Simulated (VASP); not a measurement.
# AlRu (Fm-3m) in VASP: single point with PBE

Aim: the single point of AlRu with PBE.

Program: VASP 6.6.1. These are calculated values, not measurements. Logs are shortened: lines on timing, memory, paths and dates and some standing lists are left out, and cuts for length are marked.

### 1 The cell of the first run

Symmetry: Fm-3m, No. 225, cubic system. The conventional cell has a = 4.982 Å, b = 4.982 Å, c = 4.982 Å, α = 90.00°, β = 90.00°, γ = 90.00°. Within 3.3 Å of Al (site symmetry m-3m) lie 6 Ru at 2.49 Å. Ru (site symmetry m-3m) has 6 Al at 2.49 Å within 3.3 Å.

The cell was generated, and may not be a known phase.

### 2 Single point, PBE, collinear spin, ferromagnetic start

INCAR reads:

```
SYSTEM = AlRu
ALGO     = Normal         ! electronic algorithm
EDIFF    = 1E-6           ! SCF threshold, eV
ENCUT    = 520            ! plane-wave cutoff, eV
GGA      = PE             ! functional
ISIF     = 2              ! what is computed and relaxed
ISMEAR   = 0              ! smearing method
ISPIN    = 2              ! spin polarisation
LASPH    = .TRUE.         ! aspherical terms in the spheres
LCHARG   = .FALSE.        ! write CHGCAR
LMAXMIX  = 4              ! l up to which the mixer works
LORBIT   = 11             ! projections on sites
LREAL    = .FALSE.        ! projectors in reciprocal space
LWAVE    = .FALSE.        ! write WAVECAR
MAGMOM   = 0 0.54         ! initial moments
NBANDS   = 20             ! bands
NELM     = 150            ! most SCF steps
PREC     = Accurate       ! precision mode
SIGMA    = 0.1            ! smearing width, eV
```

KPOINTS reads:

```
k-points
0
G
  20 20 20
  0 0 0
```

POSCAR reads:

```
AlRu
1.0
    0.0000000000      2.4909009713      2.4909009713
    2.4909009713      0.0000000000      2.4909009713
    2.4909009713      2.4909009713      0.0000000000
Al Ru
1 1
Direct
    0.0000000000      0.0000000000      0.0000000000
    0.5000000000      0.5000000000      0.5000000000
```

Potentials or basis: VASP PAW PBE potentials, release 64 (Al, Ru_pv).

Started as:

```bash
cat potpaw_PBE.64/Al/POTCAR potpaw_PBE.64/Ru_pv/POTCAR > POTCAR
mpirun -np 1 vasp_std > vasp.out
```

OUTCAR:

```text
SYSTEM = AlRu
   EDIFF = 1E-6
   ENCUT = 520
   GGA = PE
   ISIF = 2
   ISMEAR = 0
   ISPIN = 2
   LASPH = .TRUE.
   LORBIT = 11
   LREAL = .FALSE.
   NELM = 150
   PREC = Accurate

 ion  position               nearest neighbor table
   1  0.000  0.000  0.000-   2 2.49   2 2.49   2 2.49   2 2.49   2 2.49   2 2.49
   2  0.500  0.500  0.500-   1 2.49   1 2.49   1 2.49   1 2.49   1 2.49   1 2.49

  LATTYP: Found a face centered cubic cell.
 ALAT       =     4.9818019426

  Lattice vectors:

 A1 = (   0.0000000000,   2.4909009713,   2.4909009713)
 A2 = (   2.4909009713,   0.0000000000,   2.4909009713)
 A3 = (   2.4909009713,   2.4909009713,   0.0000000000)

Analysis of symmetry for initial positions (statically):
=====================================================================
 Subroutine PRICEL returns:
 Original cell was already a primitive cell.

 Routine SETGRP: Setting up the symmetry group for a
 face centered cubic supercell.

 Subroutine GETGRP returns: Found 48 space group operations
 (whereof 48 operations were pure point group operations)
 out of a pool of 48 trial point group operations.

The static configuration has the point symmetry O_h .

Analysis of symmetry for dynamics (positions and initial velocities):
=====================================================================
 Subroutine PRICEL returns:
 Original cell was already a primitive cell.

 Routine SETGRP: Setting up the symmetry group for a
 face centered cubic supercell.

 Subroutine GETGRP returns: Found 48 space group operations
 (whereof 48 operations were pure point group operations)
 out of a pool of 48 trial point group operations.

The dynamic configuration has the point symmetry O_h .

Analysis of structural, dynamic, and magnetic symmetry:
=====================================================================
 Subroutine PRICEL returns:
 Original cell was already a primitive cell.

 Routine SETGRP: Setting up the symmetry group for a
 face centered cubic supercell.

 Subroutine GETGRP returns: Found 48 space group operations
 (whereof 48 operations were pure point group operations)
 out of a pool of 48 trial point group operations.

The overall configuration has the point symmetry O_h .

 Subroutine INISYM returns: Found 48 space group operations
 (whereof 48 operations are pure point group operations),
 and found     1 'primitive' translations

----------------------------------------------------------------------------------------

                                     Primitive cell

  volume of cell :      30.9100

  direct lattice vectors                    reciprocal lattice vectors
     0.000000000  2.490900971  2.490900971    -0.200730581  0.200730581  0.200730581
     2.490900971  0.000000000  2.490900971     0.200730581 -0.200730581  0.200730581
     2.490900971  2.490900971  0.000000000     0.200730581  0.200730581 -0.200730581

  length of vectors
     3.522665936  3.522665936  3.522665936     0.347675565  0.347675565  0.347675565

  position of ions in fractional coordinates (direct lattice)
     0.000000000  0.000000000  0.000000000
     0.500000000  0.500000000  0.500000000

  ion indices of the primitive-cell ions
   primitive index   ion index
                 1           1
                 2           2

----------------------------------------------------------------------------------------

 KPOINTS: k-points

Automatic generation of k-mesh.
 Grid dimensions read from file:
 generate k-points for:   20   20   20

 Generating k-lattice:

  Cartesian coordinates                     Fractional coordinates (reciprocal lattice)
    -0.010036529  0.010036529  0.010036529     0.050000000  0.000000000  0.000000000
     0.010036529 -0.010036529  0.010036529     0.000000000  0.050000000  0.000000000
     0.010036529  0.010036529 -0.010036529     0.000000000  0.000000000  0.050000000

  Length of vectors
     0.017383778  0.017383778  0.017383778

  Shift w.r.t. Gamma in fractional coordinates (k-lattice)
     0.000000000  0.000000000  0.000000000

 Subroutine IBZKPT returns following result:
 ===========================================

 Found    256 irreducible k-points:

 Following reciprocal coordinates:
            Coordinates               Weight
  0.000000  0.000000  0.000000      1.000000
  0.050000  0.000000  0.000000      8.000000
  0.100000  0.000000  0.000000      8.000000
  0.150000  0.000000  0.000000      8.000000
  0.200000  0.000000  0.000000      8.000000
  0.250000  0.000000  0.000000      8.000000
[... 16 lines left out ...]
 -0.400000  0.050000  0.000000     24.000000
 -0.350000  0.050000  0.000000     24.000000
 [... further k-points ...]
   k-points           NKPTS =    256   k-points in BZ     NKDIM =    256   number of bands    NBANDS=     20
   number of dos      NEDOS =    301   number of ions     NIONS =      2
   total plane-waves  NPLWV =  21952
   dimension x,y,z NGX =    28 NGY =   28 NGZ =   28
   dimension x,y,z NGXF=    56 NGYF=   56 NGZF=   56
   ions per type =               1   1
   NGX,Y,Z   is equivalent  to a cutoff of  13.21, 13.21, 13.21 a.u.
   NGXF,Y,Z  is equivalent  to a cutoff of  26.43, 26.43, 26.43 a.u.
 SYSTEM =  AlRu
   PREC   = accura    normal or accurate (medium, high low for compatibility)
   ISTART =      0    job   : 0-new  1-cont  2-samecut
   ICHARG =      2    charge: 1-file 2-atom 10-const
   ISPIN  =      2    spin polarized calculation?
   LNONCOLLINEAR =      F non collinear calculations
   LSORBIT =      F    spin-orbit coupling
   LASPH  =      T    aspherical Exc in radial PAW
   ENCUT  =  520.0 eV  38.22 Ry    6.18 a.u.   6.55  6.55  6.55*2*pi/ulx,y,z
   NELM   =    150;   NELMIN=  2; NELMDL= -5     # of ELM steps
   EDIFF  = 0.1E-05   stopping-criterion for ELM
   LREAL  =      F    real-space projection
   EDIFFG = 0.1E-04   stopping-criterion for IOM
   NSW    =      0    number of steps for IOM
   IBRION =     -1    ionic relax: 0-MD 1-quasi-New 2-CG
   NFREE  =      0    steps in history (QN), initial steepest desc. (CG)
   ISIF   =      2    stress and relaxation
   ISYM   =      2    0-nonsym 1-usesym 2-fastsym
   POTIM  = 0.5000    time-step for ionic-motion
   TEBEG  =    0.0;   TEEND  =   0.0 temperature during run
   PSTRESS=    0.0 pullay stress
   NELECT =      17.0000    total number of electrons
   NUPDOWN=      -1.0000    fix difference up-down
   EMIN   =  10.00;   EMAX   =-10.00  energy-range for DOS
   EFERMI =   0.00;   METHOD = LEGACY
   ISMEAR =     0;   SIGMA  =   0.10  broadening in eV -4-tet -1-fermi 0-gaus
   EFERMI_NEDOS =   21; number of points for ismear=-14 and -15
   IALGO  =     38    algorithm
   IMIX   =      4    mixing-type and parameters
     AMIX     =   0.40;   BMIX     =  1.00
     AMIX_MAG =   1.60;   BMIX_MAG =  1.00
  volume/ion in A,a.u.               =      15.46       104.30
  Fermi-wavevector in a.u.,A,eV,Ry     =   1.341296  2.534682 24.477906  1.799075
  Thomas-Fermi vector in A             =   2.469541
   LORBIT       =     11    0 simple, 1 ext, 2 COOP (PROOUT), +10 PAW based schemes
   GGA     = PE    functional components
   LHFCALC =     F    Hartree Fock is set to
   AEXX    =    0.0000 exact exchange contribution
   IVDW    =     0    specifies the selected vdW correction
   LEPSILON=     F    determine dielectric tensor
   LRPA    =     F    only Hartree local field effects (RPA)
 spin polarized calculation
 Gauss-broadening in eV      SIGMA  =   0.10
  energy-cutoff  :      520.00
  volume of cell :       30.91
 maximum number of plane-waves:       869
 NGX is ok and might be reduce to    28

 number of electron      17.0000001 magnetization       0.0007632

 Free energy of the ion-electron system (eV)
  ---------------------------------------------------
  ext. energy  EPLUGINS =         0.00000000
  ---------------------------------------------------
  free energy    TOTEN  =       -12.68375357 eV

  energy without entropy =      -12.67214399  energy(sigma->0) =      -12.67794878

 E-fermi :   9.0260     XC(G=0): -11.7443

 val. band max:        9.0242391674   @ k =   0.5000   0.3000   0.0500
 cond. band min:       9.0308116022   @ k =  -0.3000   0.4500   0.1500
 fundamental gap:      0.0065724348
 Fermi energy:         9.0259555648

 spin component 1

 k-point     1 :       0.0000    0.0000    0.0000
  band No.  band energies     occupation
      1     -32.8040      1.00000
      2     -32.8040      1.00000
      3     -32.8040      1.00000
      4       0.0373      1.00000
      5       7.0556      1.00000
      6       7.0556      1.00000
[... 12 lines left out ...]
     19      26.3504      0.00000
     20      26.3504      0.00000
[... 507 lines left out ...]
 k-point    24 :      -0.3500    0.0500    0.0000
  band No.  band energies     occupation
      1     -32.8603      1.00000
      2     -32.8149      1.00000
      3     -32.8128      1.00000
      4       2.5560      1.00000
      5       5.5519      1.00000
      6       6.3837      1.00000
[... 12 lines left out ...]
     19      24.7663      0.00000
     20      29.3730      0.00000

 [... further k-points ...]

 spin component 2

 k-point     1 :       0.0000    0.0000    0.0000
  band No.  band energies     occupation
      1     -32.8034      1.00000
      2     -32.8034      1.00000
      3     -32.8034      1.00000
      4       0.0373      1.00000
      5       7.0562      1.00000
      6       7.0562      1.00000
[... 12 lines left out ...]
     19      26.3506      0.00000
     20      26.3506      0.00000
[... 507 lines left out ...]
 k-point    24 :      -0.3500    0.0500    0.0000
  band No.  band energies     occupation
      1     -32.8597      1.00000
      2     -32.8142      1.00000
      3     -32.8122      1.00000
      4       2.5560      1.00000
      5       5.5521      1.00000
      6       6.3841      1.00000
[... 12 lines left out ...]
     19      24.7664      0.00000
     20      29.3732      0.00000

 [... further k-points ...]

------------------------ aborting loop because EDIFF is reached ----------------------------------------

  FORCE on cell =-STRESS in cart. coord.  units (eV):
  Direction    XX          YY          ZZ          XY          YZ          ZX
  --------------------------------------------------------------------------------------
  -------------------------------------------------------------------------------------
  Total        0.0068899      0.0068899      0.0068899      0.0000000      0.0000000      0.0000000
  in kB        0.3571284      0.3571284      0.3571284      0.0000000      0.0000000      0.0000000
  external PRESSURE =       0.3571284 kB  Pullay stress =       0.0000000 kB

 VOLUME and BASIS-vectors are now :
 -----------------------------------------------------------------------------
  energy-cutoff  :      520.00
  volume of cell :       30.91
      direct lattice vectors                 reciprocal lattice vectors
     0.000000000  2.490900971  2.490900971    -0.200730581  0.200730581  0.200730581
     2.490900971  0.000000000  2.490900971     0.200730581 -0.200730581  0.200730581
     2.490900971  2.490900971  0.000000000     0.200730581  0.200730581 -0.200730581

 POSITION                                       TOTAL-FORCE (eV/Angst)
 -----------------------------------------------------------------------------------
      0.00000      0.00000      0.00000        -0.000000      0.000000     -0.000000
      2.49090      2.49090      2.49090         0.000000     -0.000000      0.000000
 -----------------------------------------------------------------------------------
    total drift:                                0.000000      0.000000      0.000000

  FREE ENERGIE OF THE ION-ELECTRON SYSTEM (eV)
  ---------------------------------------------------
  free  energy   TOTEN  =       -12.6837535742 eV

  energy  without entropy=      -12.6721439871  energy(sigma->0) =      -12.67794878

 total charge

# of ion       s       p       d       tot
------------------------------------------
    1        0.457   0.385   0.000   0.842
    2        0.255   6.157   6.369  12.781
--------------------------------------------------
tot          0.711   6.543   6.369  13.623

 magnetization (x)

# of ion       s       p       d       tot
------------------------------------------
    1       -0.000  -0.000   0.000  -0.000
    2        0.000  -0.000   0.001   0.001
--------------------------------------------------
tot         -0.000  -0.000   0.001   0.001
```

Wall time 3.3 min (1 thread of Intel Xeon 6975P-C (Granite Rapids), shared host); peak memory 0.35 GiB.

Results:

```yaml
Free_energy: -12.6838 eV
Pressure: 0.0 GPa
Net_moment: 0.00 μB per cell
Valence_electrons_inside_the_program's_atomic_spheres: Al 0.84; Ru 12.78
```

Caveat: an empty level that is flat over the whole mesh can mark a ghost state of the potentials, or a narrow d or f band.
